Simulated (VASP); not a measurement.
# Fe2I (P6/mmm) in VASP: a series of runs, part 2 of 2

VASP 6.6.1. The steps go on from the part before.

## Step 3: Single point, PBE, collinear spin, ferromagnetic start

File INCAR:

```
PREC = Accurate
ENCUT = 520
EDIFF = 1E-6
ISMEAR = 0
SIGMA = 0.1
LREAL = F
LASPH = T
NELM = 150
ALGO = Normal
ISIF = 2
LWAVE = F
LCHARG = F
ISPIN = 2
MAGMOM = 2.76 2.76 0
LORBIT = 11
LMAXMIX = 4
GGA = PE
NBANDS = 22
```

File KPOINTS:

```
Automatic mesh
0
Gamma
  12 12 12
```

File POSCAR:

```
Fe2I
1.0
    4.0973295270      0.0000000000      0.0000000000
   -2.0486647635      3.5483914581      0.0000000000
    0.0000000000      0.0000000000      3.8010518761
Fe I
2 1
Direct
    0.3333333333      0.6666666667      0.5000000000
    0.6666666667      0.3333333333      0.5000000000
    0.0000000000      0.0000000000      0.0000000000
```

Potentials or basis: VASP PAW PBE potentials, release 64 (Fe, I).

Launch:

```console
$ cat potpaw_PBE.64/Fe/POTCAR potpaw_PBE.64/I/POTCAR > POTCAR
$ mpirun -np 1 vasp_std > vasp.out
```

OUTCAR:

```text
PREC = Accurate
   ENCUT = 520
   EDIFF = 1E-6
   ISMEAR = 0
   LREAL = F
   LASPH = T
   NELM = 150
   ISIF = 2
   ISPIN = 2
   LORBIT = 11
   GGA = PE

 ion  position               nearest neighbor table
   1  0.333  0.667  0.500-   2 2.37   2 2.37   2 2.37   3 3.03   3 3.03   3 3.03   3 3.03   3 3.03
                             3 3.03
   2  0.667  0.333  0.500-   1 2.37   1 2.37   1 2.37   3 3.03   3 3.03   3 3.03   3 3.03   3 3.03
                             3 3.03
   3  0.000  0.000  0.000-   1 3.03   2 3.03   1 3.03   2 3.03   2 3.03   2 3.03   1 3.03   1 3.03
                             2 3.03   2 3.03   1 3.03   1 3.03

  LATTYP: Found a hexagonal cell.
 ALAT       =     4.0973295270
 C/A-ratio  =     0.9276900603

  Lattice vectors:

 A1 = (   4.0973295270,   0.0000000000,   0.0000000000)
 A2 = (  -2.0486647635,   3.5483914581,   0.0000000000)
 A3 = (   0.0000000000,   0.0000000000,   3.8010518761)

Analysis of symmetry for initial positions (statically):
=====================================================================
 Subroutine PRICEL returns:
 Original cell was already a primitive cell.

 Routine SETGRP: Setting up the symmetry group for a
 hexagonal supercell.

 Subroutine GETGRP returns: Found 24 space group operations
 (whereof 24 operations were pure point group operations)
 out of a pool of 24 trial point group operations.

The static configuration has the point symmetry D_6h.

Analysis of symmetry for dynamics (positions and initial velocities):
=====================================================================
 Subroutine PRICEL returns:
 Original cell was already a primitive cell.

 Routine SETGRP: Setting up the symmetry group for a
 hexagonal supercell.

 Subroutine GETGRP returns: Found 24 space group operations
 (whereof 24 operations were pure point group operations)
 out of a pool of 24 trial point group operations.

The dynamic configuration has the point symmetry D_6h.

Analysis of structural, dynamic, and magnetic symmetry:
=====================================================================
 Subroutine PRICEL returns:
 Original cell was already a primitive cell.

 Routine SETGRP: Setting up the symmetry group for a
 hexagonal supercell.

 Subroutine GETGRP returns: Found 24 space group operations
 (whereof 24 operations were pure point group operations)
 out of a pool of 24 trial point group operations.

The overall configuration has the point symmetry D_6h.

 Subroutine INISYM returns: Found 24 space group operations
 (whereof 24 operations are pure point group operations),
 and found     1 'primitive' translations

----------------------------------------------------------------------------------------

                                     Primitive cell

  volume of cell :      55.2632

  direct lattice vectors                    reciprocal lattice vectors
     4.097329527  0.000000000  0.000000000     0.244061405  0.140908918  0.000000000
    -2.048664764  3.548391458  0.000000000     0.000000000  0.281817835  0.000000000
     0.000000000  0.000000000  3.801051876     0.000000000  0.000000000  0.263085070

  length of vectors
     4.097329527  4.097329527  3.801051876     0.281817835  0.281817835  0.263085070

  position of ions in fractional coordinates (direct lattice)
     0.333333333  0.666666667  0.500000000
     0.666666667  0.333333333  0.500000000
     0.000000000  0.000000000  0.000000000

[... 70 lines left out ...]
   ICHARG =      2    charge: 1-file 2-atom 10-const
   ISPIN  =      2    spin polarized calculation?
   LNONCOLLINEAR =      F non collinear calculations
   LSORBIT =      F    spin-orbit coupling
   LASPH  =      T    aspherical Exc in radial PAW
   ENCUT  =  520.0 eV  38.22 Ry    6.18 a.u.   7.62  7.62  7.07*2*pi/ulx,y,z
   NELM   =    150;   NELMIN=  2; NELMDL= -5     # of ELM steps
   EDIFF  = 0.1E-05   stopping-criterion for ELM
   LREAL  =      F    real-space projection
   EDIFFG = 0.1E-04   stopping-criterion for IOM
   NSW    =      0    number of steps for IOM
   IBRION =     -1    ionic relax: 0-MD 1-quasi-New 2-CG
   NFREE  =      0    steps in history (QN), initial steepest desc. (CG)
   ISIF   =      2    stress and relaxation
   ISYM   =      2    0-nonsym 1-usesym 2-fastsym
   POTIM  = 0.5000    time-step for ionic-motion
   TEBEG  =    0.0;   TEEND  =   0.0 temperature during run
   PSTRESS=    0.0 pullay stress
   NELECT =      23.0000    total number of electrons
   NUPDOWN=      -1.0000    fix difference up-down
   EMIN   =  10.00;   EMAX   =-10.00  energy-range for DOS
   EFERMI =   0.00;   METHOD = LEGACY
   ISMEAR =     0;   SIGMA  =   0.10  broadening in eV -4-tet -1-fermi 0-gaus
   EFERMI_NEDOS =   21; number of points for ismear=-14 and -15
   IALGO  =     38    algorithm
   IMIX   =      4    mixing-type and parameters
     AMIX     =   0.40;   BMIX     =  1.00
     AMIX_MAG =   1.60;   BMIX_MAG =  1.00
  volume/ion in A,a.u.               =      18.42       124.31
  Fermi-wavevector in a.u.,A,eV,Ry     =   1.222284  2.309781 20.326799  1.493978
  Thomas-Fermi vector in A             =   2.357436
   LORBIT       =     11    0 simple, 1 ext, 2 COOP (PROOUT), +10 PAW based schemes
   GGA     = PE    functional components
   LHFCALC =     F    Hartree Fock is set to
   AEXX    =    0.0000 exact exchange contribution
   IVDW    =     0    specifies the selected vdW correction
   LEPSILON=     F    determine dielectric tensor
   LRPA    =     F    only Hartree local field effects (RPA)
 spin polarized calculation
 Gauss-broadening in eV      SIGMA  =   0.10
  energy-cutoff  :      520.00
  volume of cell :       55.26
 maximum number of plane-waves:      1509
   NGX = 15   NGY = 15   NGZ = 15

 number of electron      22.9999998 magnetization       5.2839844

 Free energy of the ion-electron system (eV)
  ---------------------------------------------------
  ext. energy  EPLUGINS =         0.00000000
  ---------------------------------------------------
  free energy    TOTEN  =       -15.30163421 eV

  energy without entropy =      -15.29167054  energy(sigma->0) =      -15.29665238

 E-fermi :   7.2894     XC(G=0): -11.0672

 val. band max:        7.2811810960   @ k =   0.4167   0.0833   0.4167
 cond. band min:       7.2912797280   @ k =   0.1667   0.0833   0.5000
 fundamental gap:      0.0100986320
 Fermi energy:         7.2894467747

 spin component 1

 k-point     1 :       0.0000    0.0000    0.0000
  band No.  band energies     occupation
      1      -8.1739      1.00000
      2       2.6852      1.00000
      3       2.6852      1.00000
      4       3.3250      1.00000
      5       3.3929      1.00000
      6       4.4612      1.00000
[... 589 lines left out ...]
     21      16.3138      0.00000
     22      17.0731      0.00000

 [... further k-points ...]

 spin component 2

 k-point     1 :       0.0000    0.0000    0.0000
  band No.  band energies     occupation
      1      -8.0848      1.00000
      2       3.1201      1.00000
      3       3.1201      1.00000
      4       3.4790      1.00000
      5       4.6458      1.00000
      6       6.3363      1.00000
[... 589 lines left out ...]
     21      16.6925      0.00000
     22      17.8788      0.00000

 [... further k-points ...]
[... 5 lines left out ...]
  --------------------------------------------------------------------------------------
  -------------------------------------------------------------------------------------
  Total       -0.0374192     -0.0374192     -0.0485282      0.0000000     -0.0000000     -0.0000000
  in kB       -1.0848482     -1.0848482     -1.4069170      0.0000000     -0.0000000     -0.0000000
  external PRESSURE =      -1.1922044 kB  Pullay stress =       0.0000000 kB

 VOLUME and BASIS-vectors are now :
 -----------------------------------------------------------------------------
  energy-cutoff  :      520.00
  volume of cell :       55.26
      direct lattice vectors                 reciprocal lattice vectors
     4.097329527  0.000000000  0.000000000     0.244061405  0.140908918  0.000000000
    -2.048664764  3.548391458  0.000000000     0.000000000  0.281817835  0.000000000
     0.000000000  0.000000000  3.801051876     0.000000000  0.000000000  0.263085070

 POSITION                                       TOTAL-FORCE (eV/Angst)
 -----------------------------------------------------------------------------------
     -0.00000      2.36559      1.90053         0.000000     -0.000000      0.000000
      2.04866      1.18280      1.90053        -0.000000      0.000000     -0.000000
      0.00000      0.00000      0.00000        -0.000000      0.000000      0.000000
 -----------------------------------------------------------------------------------
    total drift:                                0.000000      0.000000      0.000000

  FREE ENERGIE OF THE ION-ELECTRON SYSTEM (eV)
  ---------------------------------------------------
  free  energy   TOTEN  =       -15.3016342138 eV

  energy  without entropy=      -15.2916705429  energy(sigma->0) =      -15.29665238

 total charge

# of ion       s       p       d       tot
------------------------------------------
    1        0.415   0.296   6.352   7.062
    2        0.415   0.296   6.352   7.062
    3        1.538   2.562   0.105   4.205
--------------------------------------------------
tot          2.368   3.154  12.808  18.329

 magnetization (x)

# of ion       s       p       d       tot
------------------------------------------
    1       -0.010  -0.001   2.547   2.536
    2       -0.010  -0.001   2.547   2.536
    3        0.012   0.088  -0.011   0.089
--------------------------------------------------
tot         -0.007   0.086   5.082   5.161
```

OSZICAR:

```text
N       E                     dE             d eps       ncg     rms          rms(c)
DAV:   1     0.138055455428E+03    0.13806E+03   -0.92527E+03 11720   0.106E+03
DAV:   2    -0.770860312938E+01   -0.14576E+03   -0.13528E+03 11764   0.238E+02
DAV:   3    -0.153972636641E+02   -0.76887E+01   -0.73158E+01 14384   0.659E+01
DAV:   4    -0.155925897163E+02   -0.19533E+00   -0.19496E+00 13472   0.958E+00
DAV:   5    -0.155993725533E+02   -0.67828E-02   -0.67824E-02 14610   0.193E+00    0.162E+01
DAV:   6    -0.157544924883E+02   -0.15512E+00   -0.66566E+00 13770   0.340E+01    0.927E+00
DAV:   7    -0.153426811896E+02    0.41181E+00   -0.19495E+00 14704   0.215E+01    0.642E+00
DAV:   8    -0.153108744069E+02    0.31807E-01   -0.18080E-01 15024   0.364E+00    0.418E+00
DAV:   9    -0.153026256974E+02    0.82487E-02   -0.25753E-02 15392   0.191E+00    0.161E+00
DAV:  10    -0.153014266558E+02    0.11990E-02   -0.10359E-02 16234   0.943E-01    0.348E-01
DAV:  11    -0.153016176549E+02   -0.19100E-03   -0.20386E-03 14684   0.394E-01    0.179E-01
DAV:  12    -0.153016247476E+02   -0.70928E-05   -0.11725E-04 16070   0.101E-01    0.490E-02
DAV:  13    -0.153016326438E+02   -0.78962E-05   -0.22971E-05 15764   0.412E-02    0.116E-02
DAV:  14    -0.153016345560E+02   -0.19122E-05   -0.35977E-06 13788   0.135E-02    0.124E-02
DAV:  15    -0.153016342138E+02    0.34221E-06   -0.46666E-07  7304   0.936E-03
   1 F= -.15301634E+02 E0= -.15296652E+02  d E =-.996367E-02  mag=     5.2839
```

stdout:

```text
POSCAR found type information on POSCAR FeI
 POSCAR found :  2 types and       3 ions
 scaLAPACK will be used
 LDA part: xc-table for (Slater+PW92), standard interpolation
 POSCAR, INCAR and KPOINTS ok, starting setup
 FFT: planning ... GRIDC
 FFT: planning ... GRID_SOFT
 FFT: planning ... GRID
 WAVECAR not read
 entering main loop
```

It took 2.6 min on 1 thread of Intel Xeon 6975P-C (Granite Rapids), shared host; peak memory 0.36 GiB.

What came out:

| Property | Result |
| --- | --- |
| Free energy | -15.3016 eV |
| Pressure | -0.1 GPa |
| Net moment | 5.28 μB per cell |
| Site moments | Fe +2.54; I +0.09 μB |
| Valence electrons inside the program's atomic spheres | Fe 7.06; I 4.21 |

Caveat: spin-orbit coupling is left out, which moves the levels of the heavy elements.
